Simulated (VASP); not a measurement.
# Nb (Im-3m) in VASP: a series of runs

The runs below take Nb through relaxation of cell and atoms, single point, with PBEsol.

Everything below comes from runs of VASP 6.6.1. Logs are shortened: lines on timing, memory, paths and dates and some standing lists are left out, and cuts for length are marked.

## (1) The cell of the first run

The structure is cubic, space group Im-3m (No. 229). Conventional cell: a = 3.272 Å, b = 3.272 Å, c = 3.272 Å, α = 90.00°, β = 90.00°, γ = 90.00°. Within 3.7 Å of Nb (site symmetry m-3m) lie 14 Nb at 2.83 to 3.27 Å.

## (2) Relaxation of cell and atoms, PBEsol

INCAR reads:

```
ALGO = Normal
EDIFF = 1E-7
EDIFFG = -0.001
ENCUT = 500
GGA = PS
GGA_COMPAT = False
IBRION = 2
ISIF = 3
ISMEAR = -1
LASPH = True
LCHARG = False
LREAL = False
LWAVE = False
NELM = 120
NELMIN = 4
NSW = 80
PREC = Accurate
SIGMA = 0.15
```

KPOINTS reads:

```
k-points
0
Gamma
  16 16 16
```

POSCAR reads:

```
Nb
1.0
   -1.6362360911      1.6362360911      1.6362360911
    1.6362360911     -1.6362360911      1.6362360911
    1.6362360911      1.6362360911     -1.6362360911
Nb
1
Direct
    0.0000000000      0.0000000000      0.0000000000
```

Potentials or basis: VASP PAW PBE potentials, release 64 (Nb_sv).

Started as:

```sh
$ cat potpaw_PBE.64/Nb_sv/POTCAR > POTCAR
$ mpirun -np 1 vasp_std > vasp.out
```

OUTCAR:

```text
EDIFF = 1E-7
   EDIFFG = -0.001
   ENCUT = 500
   GGA = PS
   IBRION = 2
   ISIF = 3
   ISMEAR = -1
   LASPH = True
   LREAL = False
   NELM = 120
   NELMIN = 4
   NSW = 80
   PREC = Accurate

 ion  position               nearest neighbor table
   1  0.000  0.000  0.000-

  LATTYP: Found a body centered cubic cell.
 ALAT       =     3.2724721822

  Lattice vectors:

 A1 = (  -1.6362360911,   1.6362360911,   1.6362360911)
 A2 = (   1.6362360911,  -1.6362360911,   1.6362360911)
 A3 = (   1.6362360911,   1.6362360911,  -1.6362360911)

Analysis of symmetry for initial positions (statically):
=====================================================================
 Subroutine PRICEL returns:
 Original cell was already a primitive cell.

 Routine SETGRP: Setting up the symmetry group for a
 body centered cubic supercell.

 Subroutine GETGRP returns: Found 48 space group operations
 (whereof 48 operations were pure point group operations)
 out of a pool of 48 trial point group operations.

The static configuration has the point symmetry O_h .

Analysis of symmetry for dynamics (positions and initial velocities):
=====================================================================
 Subroutine PRICEL returns:
 Original cell was already a primitive cell.

 Routine SETGRP: Setting up the symmetry group for a
 body centered cubic supercell.

 Subroutine GETGRP returns: Found 48 space group operations
 (whereof 48 operations were pure point group operations)
 out of a pool of 48 trial point group operations.

The dynamic configuration has the point symmetry O_h .

 Subroutine INISYM returns: Found 48 space group operations
 (whereof 48 operations are pure point group operations),
 and found     1 'primitive' translations

----------------------------------------------------------------------------------------

                                     Primitive cell

  volume of cell :      17.5226

  direct lattice vectors                    reciprocal lattice vectors
    -1.636236091  1.636236091  1.636236091     0.000000000  0.305579374  0.305579374
     1.636236091 -1.636236091  1.636236091     0.305579374  0.000000000  0.305579374
     1.636236091  1.636236091 -1.636236091     0.305579374  0.305579374  0.000000000

  length of vectors
     2.834044043  2.834044043  2.834044043     0.432154495  0.432154495  0.432154495

  position of ions in fractional coordinates (direct lattice)
     0.000000000  0.000000000  0.000000000

  ion indices of the primitive-cell ions
   primitive index   ion index
                 1           1

----------------------------------------------------------------------------------------

 KPOINTS: k-points

Automatic generation of k-mesh.
 Grid dimensions read from file:
 generate k-points for:   16   16   16

 Generating k-lattice:

  Cartesian coordinates                     Fractional coordinates (reciprocal lattice)
     0.000000000  0.019098711  0.019098711     0.062500000  0.000000000  0.000000000
     0.019098711  0.000000000  0.019098711     0.000000000  0.062500000  0.000000000
     0.019098711  0.019098711  0.000000000     0.000000000  0.000000000  0.062500000

  Length of vectors
     0.027009656  0.027009656  0.027009656

  Shift w.r.t. Gamma in fractional coordinates (k-lattice)
     0.000000000  0.000000000  0.000000000

 Subroutine IBZKPT returns following result:
 ===========================================

 Found    145 irreducible k-points:

 Following reciprocal coordinates:
            Coordinates               Weight
  0.000000  0.000000  0.000000      1.000000
  0.062500  0.000000  0.000000     12.000000
  0.125000  0.000000  0.000000     12.000000
  0.187500  0.000000  0.000000     12.000000
  0.250000  0.000000  0.000000     12.000000
  0.312500  0.000000  0.000000     12.000000
[... 16 lines left out ...]
  0.187500  0.187500  0.000000     24.000000
  0.250000  0.187500  0.000000     48.000000
 [... further k-points ...]
   k-points           NKPTS =    145   k-points in BZ     NKDIM =    145   number of bands    NBANDS=     10
   number of dos      NEDOS =    301   number of ions     NIONS =      1
   total plane-waves  NPLWV =  13824
   dimension x,y,z NGX =    24 NGY =   24 NGZ =   24
   dimension x,y,z NGXF=    48 NGYF=   48 NGZF=   48
   ions per type =               1
   NGX,Y,Z   is equivalent  to a cutoff of  14.08, 14.08, 14.08 a.u.
   NGXF,Y,Z  is equivalent  to a cutoff of  28.16, 28.16, 28.16 a.u.
 SYSTEM =  unknown system
   PREC   = accura    normal or accurate (medium, high low for compatibility)
   ISTART =      0    job   : 0-new  1-cont  2-samecut
   ICHARG =      2    charge: 1-file 2-atom 10-const
   ISPIN  =      1    spin polarized calculation?
   LNONCOLLINEAR =      F non collinear calculations
   LSORBIT =      F    spin-orbit coupling
   LASPH  =      T    aspherical Exc in radial PAW
   ENCUT  =  500.0 eV  36.75 Ry    6.06 a.u.   5.17  5.17  5.17*2*pi/ulx,y,z
   NELM   =    120;   NELMIN=  4; NELMDL= -5     # of ELM steps
   EDIFF  = 0.1E-06   stopping-criterion for ELM
   LREAL  =      F    real-space projection
   EDIFFG = -.1E-02   stopping-criterion for IOM
   NSW    =     80    number of steps for IOM
   IBRION =      2    ionic relax: 0-MD 1-quasi-New 2-CG
   NFREE  =      1    steps in history (QN), initial steepest desc. (CG)
   ISIF   =      3    stress and relaxation
   ISYM   =      2    0-nonsym 1-usesym 2-fastsym
   POTIM  = 0.5000    time-step for ionic-motion
   TEBEG  =    0.0;   TEEND  =   0.0 temperature during run
   PSTRESS=    0.0 pullay stress
   NELECT =      13.0000    total number of electrons
   NUPDOWN=      -1.0000    fix difference up-down
   EMIN   =  10.00;   EMAX   =-10.00  energy-range for DOS
   EFERMI =   0.00;   METHOD = LEGACY
   ISMEAR =    -1;   SIGMA  =   0.15  broadening in eV -4-tet -1-fermi 0-gaus
   EFERMI_NEDOS =   21; number of points for ismear=-14 and -15
   IALGO  =     38    algorithm
   IMIX   =      4    mixing-type and parameters
     AMIX     =   0.40;   BMIX     =  1.00
     AMIX_MAG =   1.60;   BMIX_MAG =  1.00
  volume/ion in A,a.u.               =      17.52       118.25
  Fermi-wavevector in a.u.,A,eV,Ry     =   1.482029  2.800628 29.883965  2.196409
  Thomas-Fermi vector in A             =   2.595866
   LORBIT       =      0    0 simple, 1 ext, 2 COOP (PROOUT), +10 PAW based schemes
   GGA     = PS    functional components
   LHFCALC =     F    Hartree Fock is set to
   AEXX    =    0.0000 exact exchange contribution
   IVDW    =     0    specifies the selected vdW correction
   LEPSILON=     F    determine dielectric tensor
   LRPA    =     F    only Hartree local field effects (RPA)
 conjugate gradient relaxation of ions
 non-spin polarized calculation
  energy-cutoff  :      500.00
  volume of cell :       17.52
 maximum number of plane-waves:       466
 NGX is ok and might be reduce to    24

--------------------------------------- Ionic step        1  -------------------------------------------

 number of electron      13.0000001 magnetization

 Free energy of the ion-electron system (eV)
  ---------------------------------------------------
  ext. energy  EPLUGINS =         0.00000000
  ---------------------------------------------------
  free energy    TOTEN  =       -11.00505001 eV

  energy without entropy =      -10.90739795  energy(sigma->0) =      -10.95622398

------------------------ aborting loop because EDIFF is reached ----------------------------------------

  FORCE on cell =-STRESS in cart. coord.  units (eV):
  Direction    XX          YY          ZZ          XY          YZ          ZX
  --------------------------------------------------------------------------------------
  -------------------------------------------------------------------------------------
  Total       -0.0107041     -0.0107041     -0.0107041     -0.0000000     -0.0000000     -0.0000000
  in kB       -0.9787268     -0.9787268     -0.9787268     -0.0000000     -0.0000000     -0.0000000
  external PRESSURE =      -0.9787268 kB  Pullay stress =       0.0000000 kB
[... 55 lines left out ...]
  energy  without entropy=      -10.9075774109  energy(sigma->0) =      -10.95630908

--------------------------------------- Ionic step        3  -------------------------------------------

 number of electron      13.0000001 magnetization

 Free energy of the ion-electron system (eV)
  ---------------------------------------------------
  ext. energy  EPLUGINS =         0.00000000
  ---------------------------------------------------
  free energy    TOTEN  =       -11.00505223 eV

  energy without entropy =      -10.90745924  energy(sigma->0) =      -10.95625573

 E-fermi :  11.4765     XC(G=0): -12.7745

 val. band max:       11.4627464530   @ k =  -0.3125   0.3125   0.0625
 cond. band min:      11.4789086638   @ k =  -0.1875   0.1875   0.0625
 fundamental gap:      0.0161622108
 Fermi energy:        11.4765249005

 k-point     1 :       0.0000    0.0000    0.0000
  band No.  band energies     occupation
      1     -42.7884      2.00000
      2     -18.0411      2.00000
      3     -18.0411      2.00000
      4     -18.0411      2.00000
      5       5.4173      2.00000
      6      11.8005      0.20688
      7      11.8005      0.20688
      8      11.8005      0.20688
      9      14.8044      0.00000
     10      14.8044      0.00000
[... 287 lines left out ...]
 k-point    24 :       0.2500    0.1875    0.0000
  band No.  band energies     occupation
      1     -42.5437      2.00000
      2     -19.2143      2.00000
      3     -18.5253      2.00000
      4     -18.1714      2.00000
      5       8.6515      2.00000
      6      10.0878      1.99981
      7      11.0213      1.90827
      8      14.2173      0.00000
      9      15.6270      0.00000
     10      17.5903      0.00000

 [... further k-points ...]
[... 5 lines left out ...]
  --------------------------------------------------------------------------------------
  -------------------------------------------------------------------------------------
  Total        0.0005448      0.0005448      0.0005448     -0.0000000     -0.0000000      0.0000000
  in kB        0.0498422      0.0498422      0.0498422     -0.0000000     -0.0000000      0.0000000
  external PRESSURE =       0.0498422 kB  Pullay stress =       0.0000000 kB
[... 16 lines left out ...]
  FREE ENERGIE OF THE ION-ELECTRON SYSTEM (eV)
  ---------------------------------------------------
  free  energy   TOTEN  =       -11.0050522273 eV

  energy  without entropy=      -10.9074592389  energy(sigma->0) =      -10.95625573

 reached required accuracy - stopping structural energy minimisation
```

It took 90 s on 1 thread of Intel Xeon (Emerald Rapids), shared host; peak memory 0.16 GiB.

Results:

```yaml
Free_energy: -11.0051 eV
Relaxed_volume: 17.51 Å³/atom
Relaxed_cell: a = 2.834 Å, b = 2.834 Å, c = 2.834 Å, α = 109.47°, β = 109.47°, γ = 109.47°
Space_group_after_relaxing_to_0.1_Å: Im-3m (No. 229)
Energy_gained_by_relaxing: 0.0 meV/atom
Ionic_steps: 3
Pressure_after_relaxing: 0.0 GPa
Band_gap_on_the_k_mesh: zero (an odd number of electrons rules out a gap without spin polarisation)
```

Final structure:
```yaml
crystal:
  lattice:
    - [-1.63597, 1.63597, 1.63597]
    - [1.63597, -1.63597, 1.63597]
    - [1.63597, 1.63597, -1.63597]
  atoms:
    - { symbol: Nb, position: [0.00000, 0.00000, 0.00000] }
```

Caveat: the PAW data sets were made with another functional, which shifts forces and pressure a little.

## (3) Single point, PBEsol

INCAR reads:

```
  PREC = Accurate
  ENCUT = 500
  EDIFF = 1E-6
  ISMEAR = 0
  SIGMA = 0.1
  LREAL = F
  LASPH = T
  NELM = 120
  ALGO = Normal
  ISIF = 2
  LWAVE = F
  LCHARG = T
  GGA = PS
  LELF = T
  LVHAR = T
  NBANDS = 12
  GGA_COMPAT = F
```

KPOINTS reads:

```
regular mesh
0
Gamma
  14 14 14
```

POSCAR is that of step 2.

Potentials or basis: VASP PAW PBE potentials, release 64 (Nb_sv).

Started as:

```sh
$ cat potpaw_PBE.64/Nb_sv/POTCAR > POTCAR
$ mpirun -np 1 vasp_std > vasp.out
```

Wall time 16 s (1 thread of Intel Xeon 8481C, shared host); peak memory 0.15 GiB.

Results (log left out):

- Free energy: -10.9510 eV
- Pressure: -0.3 GPa
- Band gap on the k mesh: zero (an odd number of electrons rules out a gap without spin polarisation)

Levels at points of the mesh, in eV from the Fermi level:
| k point | band 3 | band 4 | band 5 | band 6 | band 7 | band 8 | band 9 | band 10 |
| --- | --- | --- | --- | --- | --- | --- | --- | --- |
| (0.00, 0.00, 0.00) | -29.51 | -29.51 | -6.04 | 0.34 | 0.34 | 0.34 | 3.34 | 3.34 |
| (0.50, 0.00, 0.00) | -29.97 | -29.52 | -3.87 | -1.76 | 2.40 | 3.40 | 4.10 | 6.63 |
| (0.50, 0.50, 0.50) | -30.52 | -30.52 | -3.91 | -3.91 | 5.81 | 5.81 | 5.81 | 9.27 |

Caveat: the PAW data sets were made with another functional, which shifts forces and pressure a little.

## (4) Single point, PBEsol

INCAR reads:

```
PREC = Accurate ; ENCUT = 500
EDIFF = 1E-6 ; ISMEAR = -1
SIGMA = 0.15 ; LREAL = F
LASPH = T ; NELM = 120
ALGO = Normal ; ISIF = 2
LWAVE = F ; LCHARG = F
GGA = PS ; NBANDS = 12
GGA_COMPAT = F
```

KPOINTS reads:

```
Automatic mesh
0
Gamma
  16 16 16
```

POSCAR reads:

```
Nb
1.0
   -1.6370570821      1.6370570821      1.6370570821
    1.6370570821     -1.6370570821      1.6370570821
    1.6370570821      1.6370570821     -1.6370570821
Nb
1
Direct
    0.0000000000      0.0000000000      0.0000000000
```

Started as:

```sh
$ cat potpaw_PBE.64/Nb_sv/POTCAR > POTCAR
$ mpirun -np 1 vasp_std > vasp.out
```

It took 16 s on 1 thread of Intel Xeon 8481C, shared host; peak memory 0.16 GiB.

The run converged. Its results:

```
Free energy            : -11.0050 eV
Pressure               : -0.4 GPa
Band gap on the k mesh : zero (an odd number of electrons rules out a gap without spin polarisation)
```

Levels at points of the mesh, in eV from the Fermi level:
```
           k point  band 4  band 5  band 6  band 7  band 8  band 9
(0.00, 0.00, 0.00)  -29.52   -6.06    0.32    0.32    0.32    3.32
(0.50, 0.00, 0.00)  -29.54   -3.89   -1.78    2.37    3.37    4.08
(0.50, 0.50, 0.50)  -30.54   -3.93   -3.93    5.79    5.79    5.79
```

Caveat: the PAW data sets were made with another functional, which shifts forces and pressure a little.

## (5) The runs side by side

```tsv
task	cell	k mesh	smearing	gap on the mesh (eV)	pressure (GPa)
relaxation of cell and atoms	relaxed from a = 2.834 Å, angles 109.5°, 1 atom	16 × 16 × 16	fermi-dirac 0.15 eV	none	0.0
single point	a = 2.834 Å, angles 109.5°, 1 atom	14 × 14 × 14	gaussian 0.1 eV	none	-0.3
single point	a = 2.835 Å, angles 109.5°, 1 atom	16 × 16 × 16	fermi-dirac 0.15 eV	none	-0.4
```

Alike in all rows: level PBEsol; potentials or basis VASP PAW PBE potentials, release 64 (Nb_sv); no spin polarisation; cutoff (eV) 500.

Caveats: the PAW data sets were made with another functional, which shifts forces and pressure a little.

Absolute energies hang on the potentials; compare differences alone.
